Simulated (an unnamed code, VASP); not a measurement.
# Two plane-wave programs on AlB3P4

```
Al B P
1.0
     4.82401    0.00000    0.00000
     0.00000    4.82401    0.00000
     0.00000    0.00000    4.82401
Al B P
1 3 4
Direct
  0.00000 0.00000 0.00000
  0.50000 0.50000 0.00000
  0.50000 0.00000 0.50000
  0.00000 0.50000 0.50000
  0.73161 0.26839 0.73161
  0.73161 0.73161 0.26839
  0.26839 0.73161 0.73161
  0.26839 0.26839 0.26839
```

Alike in both runs: functional PBE; k mesh 4 × 4 × 4; occupations gaussian, width 0.2 eV; no spin polarisation.

The unnamed code relaxed the structure, and its values are those at the end. VASP's run is a single point on that final structure, the one shown.

|  | VASP | unnamed code |
| --- | --- | --- |
| version | VASP 6.6.1 | unnamed code |
| potentials or method | VASP PAW PBE potentials, release 64 (Al, B, P) | scalar-relativistic, plane waves, PAW |
| plane-wave cutoff (eV) | 500 | 420 |
| valence electrons in the cell | 32 | 32 |

```csv
,VASP,unnamed code,unnamed code less VASP
gap on the k mesh at the Fermi level (eV),0.96,0.97,+0.006
least direct gap on the mesh (eV),0.96,0.97,+0.006
pressure (GPa),-0.8,-0.7,+0.15
rms of the force components (eV/Å),0.005,0.004,-0.0010
```

How long it took:

|  | unnamed code | VASP |
| --- | --- | --- |
| wall time | 8.1 s | not given |
| run on | 1 thread | 1 core |
| processor | Arm Neoverse V2 | AMD EPYC 7571 |
| launch command | `dft run input.yaml --threads 1 --pin off --max-ram 2560MiB --backend cpu --events-out ev --progress --plain --runs-dir out` | `mpirun -np 1 vasp_std > vasp.out` |

Each run was timed once on a shared host, so it is rough. The unnamed code's time covers its whole relaxation, of 3 steps. The unnamed code was a development build. These times show the scale of the cost.
